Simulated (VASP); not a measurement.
# Al2Ru (Fddd) in VASP: notebook

Al2Ru is run at these levels: LDA; tasks: single point.

All numbers are computed with VASP 6.6.1; they aren't measurements. Logs are shortened: lines on timing, memory, paths and dates and some standing lists are left out, and cuts for length are marked.

### 1 The cell of the first run

Symmetry: Fddd, No. 70, orthorhombic system. The conventional cell has a = 4.694 Å, b = 7.731 Å, c = 8.499 Å, α = 90.00°, β = 90.00°, γ = 90.00°. Al (site symmetry 2) has 5 Ru at 2.50 to 2.69 Å and 9 Al at 2.53 to 3.10 Å within 3.3 Å. Within 3.3 Å of Ru (site symmetry 222) lie 10 Al at 2.50 to 2.69 Å and 4 Ru at 3.10 Å.

### 2 Single point, LDA (12.85 Å³/atom)

Input file INCAR:

```
SYSTEM = Al2Ru
PREC = Accurate ; ENCUT = 520
EDIFF = 1E-6 ; ISMEAR = 0
SIGMA = 0.03 ; LREAL = .FALSE.
LASPH = .TRUE. ; NELM = 100
ALGO = Normal ; ISIF = 2
LWAVE = .FALSE. ; LCHARG = .TRUE.
GGA = CA ; LELF = .TRUE.
LVHAR = .TRUE. ; NBANDS = 29
```

Input file KPOINTS:

```
Automatic mesh
0
G
  10 10 10
  0 0 0
```

Input file POSCAR:

```
Al2Ru
1.0
    0.0000000000      3.8653463757      4.2494668170
    2.3471201326      0.0000000000      4.2494668170
    2.3471201326      3.8653463757      0.0000000000
Al Ru
4 2
Direct
    0.0788992938      0.4211007062      0.0788992938
    0.4211007062      0.0788992938      0.4211007062
    0.1711007062      0.8288992938      0.1711007062
    0.8288992938      0.1711007062      0.8288992938
    0.7500000000      0.7500000000      0.7500000000
    0.5000000000      0.5000000000      0.5000000000
```

Potentials or basis: VASP PAW LDA potentials, release 64 (Al, Ru_pv).

On the command line:

```
> cat potpaw_LDA.64/Al/POTCAR potpaw_LDA.64/Ru_pv/POTCAR > POTCAR
> mpirun -np 1 vasp_std > vasp.out
```

OUTCAR:

```text
SYSTEM = Al2Ru
   PREC = Accurate
   ENCUT = 520
   EDIFF = 1E-6
   ISMEAR = 0
   LREAL = .FALSE.
   LASPH = .TRUE.
   NELM = 100
   ISIF = 2
   GGA = CA

 ion  position               nearest neighbor table
   1  0.079  0.421  0.079-   6 2.50   6 2.50   3 2.53   3 2.53   5 2.54   2 2.65   2 2.65   2 2.65
                             5 2.69   5 2.69   4 3.10   4 3.10   4 3.10   4 3.10
   2  0.421  0.079  0.421-   6 2.50   6 2.50   4 2.53   4 2.53   5 2.54   1 2.65   1 2.65   1 2.65
                             5 2.69   5 2.69   3 3.10   3 3.10   3 3.10   3 3.10
   3  0.171  0.829  0.171-   5 2.50   5 2.50   1 2.53   1 2.53   6 2.54   4 2.65   4 2.65   4 2.65
                             6 2.69   6 2.69   2 3.10   2 3.10   2 3.10   2 3.10
   4  0.829  0.171  0.829-   5 2.50   5 2.50   2 2.53   2 2.53   6 2.54   3 2.65   3 2.65   3 2.65
                             6 2.69   6 2.69   1 3.10   1 3.10   1 3.10   1 3.10
   5  0.750  0.750  0.750-   4 2.50   4 2.50   3 2.50   3 2.50   1 2.54   2 2.54   2 2.69   2 2.69
                             1 2.69   1 2.69   6 3.10   6 3.10   6 3.10   6 3.10
   6  0.500  0.500  0.500-   2 2.50   2 2.50   1 2.50   1 2.50   3 2.54   4 2.54   3 2.69   3 2.69
                             4 2.69   4 2.69   5 3.10   5 3.10   5 3.10   5 3.10

  LATTYP: Found a face centered orthorhombic cell.
 ALAT       =     4.6942402652
 B/A-ratio  =     1.6468464149
 C/A-ratio  =     1.8105024783

  Lattice vectors:

 A1 = (   0.0000000000,   3.8653463757,   4.2494668170)
 A2 = (   2.3471201326,   0.0000000000,   4.2494668170)
 A3 = (   2.3471201326,   3.8653463757,   0.0000000000)

Analysis of symmetry for initial positions (statically):
=====================================================================
 Subroutine PRICEL returns:
 Original cell was already a primitive cell.

 Routine SETGRP: Setting up the symmetry group for a
 face centered orthorhombic supercell.

 Subroutine GETGRP returns: Found  8 space group operations
 (whereof  4 operations were pure point group operations)
 out of a pool of  8 trial point group operations.

The static configuration has the point symmetry D_2 .
 The point group associated with its full space group is D_2h.

Analysis of symmetry for dynamics (positions and initial velocities):
=====================================================================
 Subroutine PRICEL returns:
 Original cell was already a primitive cell.

 Routine SETGRP: Setting up the symmetry group for a
 face centered orthorhombic supercell.

 Subroutine GETGRP returns: Found  8 space group operations
 (whereof  4 operations were pure point group operations)
 out of a pool of  8 trial point group operations.

The dynamic configuration has the point symmetry D_2 .
 The point group associated with its full space group is D_2h.

 Subroutine INISYM returns: Found  8 space group operations
 (whereof  4 operations are pure point group operations),
 and found     1 'primitive' translations

----------------------------------------------------------------------------------------

                                     Primitive cell

  volume of cell :      77.1060

  direct lattice vectors                    reciprocal lattice vectors
     0.000000000  3.865346376  4.249466817    -0.213027017  0.129354514  0.117661820
     2.347120133  0.000000000  4.249466817     0.213027017 -0.129354514  0.117661820
     2.347120133  3.865346376  0.000000000     0.213027017  0.129354514 -0.117661820

  length of vectors
     5.744464364  4.854579399  4.522153859     0.275603708  0.275603708  0.275603708

  position of ions in fractional coordinates (direct lattice)
     0.078899294  0.421100706  0.078899294
     0.421100706  0.078899294  0.421100706
     0.171100706  0.828899294  0.171100706
     0.828899294  0.171100706  0.828899294
     0.750000000  0.750000000  0.750000000
     0.500000000  0.500000000  0.500000000

  ion indices of the primitive-cell ions
   primitive index   ion index
                 1           1
                 2           2
                 3           3
                 4           4
                 5           5
                 6           6

----------------------------------------------------------------------------------------

 KPOINTS: Automatic mesh

Automatic generation of k-mesh.
 Grid dimensions read from file:
 generate k-points for:   10   10   10

 Generating k-lattice:

  Cartesian coordinates                     Fractional coordinates (reciprocal lattice)
    -0.021302702  0.012935451  0.011766182     0.100000000  0.000000000  0.000000000
     0.021302702 -0.012935451  0.011766182     0.000000000  0.100000000  0.000000000
     0.021302702  0.012935451 -0.011766182    -0.000000000 -0.000000000  0.100000000

  Length of vectors
     0.027560371  0.027560371  0.027560371

  Shift w.r.t. Gamma in fractional coordinates (k-lattice)
     0.000000000  0.000000000  0.000000000

 Subroutine IBZKPT returns following result:
 ===========================================

 Found    171 irreducible k-points:

 Following reciprocal coordinates:
            Coordinates               Weight
  0.000000  0.000000  0.000000      1.000000
  0.100000 -0.000000  0.000000      8.000000
  0.200000 -0.000000  0.000000      8.000000
  0.300000  0.000000  0.000000      8.000000
  0.400000 -0.000000  0.000000      8.000000
  0.500000  0.000000  0.000000      4.000000
[... 16 lines left out ...]
  0.300000  0.300000  0.000000      2.000000
  0.400000  0.300000 -0.000000      8.000000
 [... further k-points ...]
   k-points           NKPTS =    171   k-points in BZ     NKDIM =    171   number of bands    NBANDS=     29
   number of dos      NEDOS =    301   number of ions     NIONS =      6
   total plane-waves  NPLWV =  62208
   dimension x,y,z NGX =    48 NGY =   36 NGZ =   36
   dimension x,y,z NGXF=    96 NGYF=   72 NGZF=   72
   ions per type =               4   2
   NGX,Y,Z   is equivalent  to a cutoff of  13.89, 12.33, 13.23 a.u.
   NGXF,Y,Z  is equivalent  to a cutoff of  27.78, 24.66, 26.47 a.u.
 SYSTEM =  Al2Ru
   PREC   = accura    normal or accurate (medium, high low for compatibility)
   ISTART =      0    job   : 0-new  1-cont  2-samecut
   ICHARG =      2    charge: 1-file 2-atom 10-const
   ISPIN  =      1    spin polarized calculation?
   LNONCOLLINEAR =      F non collinear calculations
   LSORBIT =      F    spin-orbit coupling
   LASPH  =      T    aspherical Exc in radial PAW
   ENCUT  =  520.0 eV  38.22 Ry    6.18 a.u.  10.68  9.03  8.41*2*pi/ulx,y,z
   NELM   =    100;   NELMIN=  2; NELMDL= -5     # of ELM steps
   EDIFF  = 0.1E-05   stopping-criterion for ELM
   LREAL  =      F    real-space projection
   EDIFFG = 0.1E-04   stopping-criterion for IOM
   NSW    =      0    number of steps for IOM
   IBRION =     -1    ionic relax: 0-MD 1-quasi-New 2-CG
   NFREE  =      0    steps in history (QN), initial steepest desc. (CG)
   ISIF   =      2    stress and relaxation
   ISYM   =      2    0-nonsym 1-usesym 2-fastsym
   POTIM  = 0.5000    time-step for ionic-motion
   TEBEG  =    0.0;   TEEND  =   0.0 temperature during run
   PSTRESS=    0.0 pullay stress
   NELECT =      40.0000    total number of electrons
   NUPDOWN=      -1.0000    fix difference up-down
   EMIN   =  10.00;   EMAX   =-10.00  energy-range for DOS
   EFERMI =   0.00;   METHOD = LEGACY
   ISMEAR =     0;   SIGMA  =   0.03  broadening in eV -4-tet -1-fermi 0-gaus
   EFERMI_NEDOS =   21; number of points for ismear=-14 and -15
   IALGO  =     38    algorithm
   IMIX   =      4    mixing-type and parameters
     AMIX     =   0.40;   BMIX     =  1.00
     AMIX_MAG =   1.60;   BMIX_MAG =  1.00
  volume/ion in A,a.u.               =      12.85        86.72
  Fermi-wavevector in a.u.,A,eV,Ry     =   1.315423  2.485789 23.542674  1.730338
  Thomas-Fermi vector in A             =   2.445607
   LORBIT       =      0    0 simple, 1 ext, 2 COOP (PROOUT), +10 PAW based schemes
   GGA     = CA    functional components
   LHFCALC =     F    Hartree Fock is set to
   AEXX    =    0.0000 exact exchange contribution
   IVDW    =     0    specifies the selected vdW correction
   LEPSILON=     F    determine dielectric tensor
   LRPA    =     F    only Hartree local field effects (RPA)
 non-spin polarized calculation
 Gauss-broadening in eV      SIGMA  =   0.03
  energy-cutoff  :      520.00
  volume of cell :       77.11
 maximum number of plane-waves:      2095
 NGX is ok and might be reduce to    48

 number of electron      39.9999994 magnetization

 Free energy of the ion-electron system (eV)
  ---------------------------------------------------
  ext. energy  EPLUGINS =         0.00000000
  ---------------------------------------------------
  free energy    TOTEN  =       -42.26408991 eV

  energy without entropy =      -42.26408991  energy(sigma->0) =      -42.26408991

 E-fermi :  11.4486     XC(G=0): -12.4252

 val. band max:       11.3230951775   @ k =   0.0000   0.0000   0.0000
 cond. band min:      11.5768222796   @ k =   0.0000   0.3000   0.3000
 fundamental gap:      0.2537271021
 Fermi energy:        11.4485562744

 k-point     1 :       0.0000    0.0000    0.0000
  band No.  band energies     occupation
      1     -31.1882      2.00000
      2     -31.0997      2.00000
      3     -31.0692      2.00000
      4     -31.0421      2.00000
      5     -31.0247      2.00000
      6     -31.0062      2.00000
[... 21 lines left out ...]
     28      15.6565      0.00000
     29      16.5855      0.00000

 k-point     2 :       0.1000   -0.0000    0.0000
  band No.  band energies     occupation
      1     -31.1869      2.00000
      2     -31.1019      2.00000
      3     -31.0696      2.00000
      4     -31.0413      2.00000
      5     -31.0246      2.00000
      6     -31.0065      2.00000
[... 21 lines left out ...]
     28      16.2283      0.00000
     29      16.9020      0.00000

 k-point     3 :       0.2000   -0.0000    0.0000
  band No.  band energies     occupation
      1     -31.1835      2.00000
      2     -31.1074      2.00000
      3     -31.0714      2.00000
      4     -31.0386      2.00000
      5     -31.0244      2.00000
      6     -31.0072      2.00000
[... 638 lines left out ...]
      5     -31.0152      2.00000
      6     -31.0015      2.00000
[... 21 lines left out ...]
     28      16.5360      0.00000
     29      17.2167      0.00000

 k-point    24 :       0.4000    0.3000   -0.0000
  band No.  band energies     occupation
      1     -31.1582      2.00000
      2     -31.1086      2.00000
      3     -31.0876      2.00000
      4     -31.0651      2.00000
      5     -31.0129      2.00000
      6     -31.0022      2.00000
[... 21 lines left out ...]
     28      16.7467      0.00000
     29      17.6676      0.00000

 [... further k-points ...]
[... 5 lines left out ...]
  --------------------------------------------------------------------------------------
  -------------------------------------------------------------------------------------
  Total        1.3524992      5.5757594      6.1884479      0.0000000      0.0000000      0.0000000
  in kB       28.1034364    115.8581085    128.5890969      0.0000000      0.0000000      0.0000000
  external PRESSURE =      90.8502139 kB  Pullay stress =       0.0000000 kB

 VOLUME and BASIS-vectors are now :
 -----------------------------------------------------------------------------
  energy-cutoff  :      520.00
  volume of cell :       77.11
      direct lattice vectors                 reciprocal lattice vectors
     0.000000000  3.865346376  4.249466817    -0.213027017  0.129354514  0.117661820
     2.347120133  0.000000000  4.249466817     0.213027017 -0.129354514  0.117661820
     2.347120133  3.865346376  0.000000000     0.213027017  0.129354514 -0.117661820

 POSITION                                       TOTAL-FORCE (eV/Angst)
 -----------------------------------------------------------------------------------
      1.17356      0.60995      2.12473         0.000000     -0.051281      0.000000
      1.17356      3.25540      2.12473         0.000000      0.051281      0.000000
      2.34712      1.32273      4.24947         0.000000      0.051281     -0.000000
      2.34712      6.40797      4.24947         0.000000     -0.051281     -0.000000
      3.52068      5.79802      6.37420         0.000000      0.000000      0.000000
      2.34712      3.86535      4.24947        -0.000000     -0.000000      0.000000
 -----------------------------------------------------------------------------------
    total drift:                               -0.000000     -0.000000     -0.000000

  FREE ENERGIE OF THE ION-ELECTRON SYSTEM (eV)
  ---------------------------------------------------
  free  energy   TOTEN  =       -42.2640899124 eV

  energy  without entropy=      -42.2640899124  energy(sigma->0) =      -42.26408991
```

Run time: 9.8 min. Hardware: 1 thread of Intel Xeon 8259CL, shared host; peak memory 0.42 GiB.

What came out:

| Item | Value |
| --- | --- |
| Free energy | -42.2641 eV |
| Pressure | 9.1 GPa |
| Largest force | 0.051 eV/Å |

Forces on the atoms (eV/Å):
```
Al   0.000 -0.051  0.000
Al   0.000  0.051  0.000
Al   0.000  0.051  0.000
Al   0.000 -0.051  0.000
Ru   0.000  0.000  0.000
Ru   0.000  0.000  0.000
```

Caveat: the stress differs along the axes, from 3 to 13 GPa.

### 3 Single point, LDA (13.12 Å³/atom)

This run uses another cell than the first one, of 13.12 Å³/atom.

Input file INCAR:

```
PREC = Accurate ; ENCUT = 520
EDIFF = 1E-7 ; ISMEAR = 0
SIGMA = 0.03 ; LREAL = False
LASPH = True ; NELM = 80
ALGO = Normal ; ISIF = 2
LWAVE = False ; LCHARG = True
LELF = True ; LVHAR = True
NBANDS = 29
```

Input file KPOINTS:

```
Automatic mesh
0
Gamma
  10 10 10
```

Changes to POSCAR since step 2:

```diff
@@ -2,5 +2,5 @@
 1.0
-    0.0000000000      3.8653463757      4.2494668170
-    2.3471201326      0.0000000000      4.2494668170
-    2.3471201326      3.8653463757      0.0000000000
+    0.0000000000      3.7763974969      4.1516786054
+    2.5102707153      0.0000000000      4.1516786054
+    2.5102707153      3.7763974969      0.0000000000
 Al Ru
```

Potentials or basis: VASP PAW LDA potentials, release 64 (Al, Ru_pv).

On the command line:

```
> cat potpaw_LDA.64/Al/POTCAR potpaw_LDA.64/Ru_pv/POTCAR > POTCAR
> mpirun -np 1 vasp_std > vasp.out
```

OUTCAR:

```text
PREC = Accurate
   ENCUT = 520
   EDIFF = 1E-7
   ISMEAR = 0
   LREAL = False
   LASPH = True
   NELM = 80
   ISIF = 2

 ion  position               nearest neighbor table
   1  0.079  0.421  0.079-   5 2.48   6 2.50   6 2.50   3 2.52   3 2.52   2 2.58   2 2.78   2 2.78
                             5 2.82   5 2.82   4 3.07   4 3.07   4 3.07   4 3.07
   2  0.421  0.079  0.421-   5 2.48   6 2.50   6 2.50   4 2.52   4 2.52   1 2.58   1 2.78   1 2.78
                             5 2.82   5 2.82   3 3.07   3 3.07   3 3.07   3 3.07
   3  0.171  0.829  0.171-   6 2.48   5 2.50   5 2.50   1 2.52   1 2.52   4 2.58   4 2.78   4 2.78
                             6 2.82   6 2.82   2 3.07   2 3.07   2 3.07   2 3.07
   4  0.829  0.171  0.829-   6 2.48   5 2.50   5 2.50   2 2.52   2 2.52   3 2.58   3 2.78   3 2.78
                             6 2.82   6 2.82   1 3.07   1 3.07   1 3.07   1 3.07
[... 986 lines left out ...]
  external PRESSURE =      64.0975344 kB  Pullay stress =       0.0000000 kB

 VOLUME and BASIS-vectors are now :
 -----------------------------------------------------------------------------
  energy-cutoff  :      520.00
  volume of cell :       78.71
      direct lattice vectors                 reciprocal lattice vectors
     0.000000000  3.776397497  4.151678605    -0.199181705  0.132401316  0.120433214
     2.510270715  0.000000000  4.151678605     0.199181705 -0.132401316  0.120433214
     2.510270715  3.776397497  0.000000000     0.199181705  0.132401316 -0.120433214

 POSITION                                       TOTAL-FORCE (eV/Angst)
 -----------------------------------------------------------------------------------
      1.25514      0.59591      2.07584        -0.000000     -0.433744     -0.000000
      1.25514      3.18049      2.07584        -0.000000      0.433744     -0.000000
      2.51027      1.29229      4.15168        -0.000000      0.433744      0.000000
      2.51027      6.26051      4.15168        -0.000000     -0.433744      0.000000
      3.76541      5.66460      6.22752        -0.000000     -0.000000     -0.000000
      2.51027      3.77640      4.15168         0.000000     -0.000000      0.000000
 -----------------------------------------------------------------------------------
    total drift:                               -0.000000     -0.000000      0.000000

  FREE ENERGIE OF THE ION-ELECTRON SYSTEM (eV)
  ---------------------------------------------------
  free  energy   TOTEN  =       -41.6819831105 eV

  energy  without entropy=      -41.6819831105  energy(sigma->0) =      -41.68198311
```

OSZICAR:

```text
N       E                     dE             d eps       ncg     rms          rms(c)
DAV:   1     0.302398476521E+03    0.30240E+03   -0.21503E+04 10446   0.132E+03
DAV:   2    -0.324105722759E+02   -0.33481E+03   -0.32345E+03 10669   0.359E+02
DAV:   3    -0.430506205074E+02   -0.10640E+02   -0.10498E+02 12300   0.622E+01
DAV:   4    -0.431658945496E+02   -0.11527E+00   -0.11518E+00 11498   0.635E+00
DAV:   5    -0.431683568582E+02   -0.24623E-02   -0.24622E-02 12343   0.947E-01    0.191E+01
DAV:   6    -0.422825797506E+02    0.88578E+00   -0.10472E+01 11104   0.219E+01    0.473E+00
DAV:   7    -0.417869016893E+02    0.49568E+00   -0.26284E+00 10789   0.110E+01    0.449E+00
DAV:   8    -0.416859552040E+02    0.10095E+00   -0.21617E-01 11385   0.336E+00    0.545E-01
DAV:   9    -0.416825099466E+02    0.34453E-02   -0.73445E-03 11786   0.466E-01    0.301E-01
DAV:  10    -0.416820340704E+02    0.47588E-03   -0.21396E-03 11332   0.342E-01    0.101E-01
DAV:  11    -0.416819912043E+02    0.42866E-04   -0.42671E-04 11338   0.154E-01    0.417E-02
DAV:  12    -0.416819830292E+02    0.81751E-05   -0.32190E-05 12352   0.399E-02    0.336E-03
DAV:  13    -0.416819831117E+02   -0.82549E-07   -0.12037E-06 13324   0.539E-03    0.134E-03
DAV:  14    -0.416819831105E+02    0.11960E-08   -0.22294E-08  6824   0.872E-04
   1 F= -.41681983E+02 E0= -.41681983E+02  d E =-.199393E-12
```

stdout:

```text
POSCAR found type information on POSCAR AlRu
 POSCAR found :  2 types and       6 ions
 scaLAPACK will be used
 LDA part: xc-table for (Slater(with rela. corr.)+CA(PZ))
 , standard interpolation
 POSCAR, INCAR and KPOINTS ok, starting setup
 FFT: planning ... GRIDC
 FFT: planning ... GRID_SOFT
 FFT: planning ... GRID
 WAVECAR not read
 entering main loop
```

Wall time 11 min (1 thread of Intel Xeon 8259CL, shared host); peak memory 0.42 GiB.

Results:

```yaml
Free_energy: -41.6820 eV
Pressure: 6.4 GPa
Largest_force: 0.434 eV/Å
Band_gap_on_the_k_mesh: 0.40 eV (least direct gap 1.16 eV)
```

Forces in eV/Å, atoms in the order of the input:
```
Al   0.000 -0.434  0.000
Al   0.000  0.434  0.000
Al   0.000  0.434  0.000
Al   0.000 -0.434  0.000
Ru   0.000  0.000  0.000
Ru   0.000  0.000  0.000
```

Stress tensor (GPa, compression positive):
```
-16.28   0.00   0.00
  0.00  18.79   0.00
  0.00   0.00  16.73
```

Caveat: the stress differs along the axes, from -16 to 19 GPa.
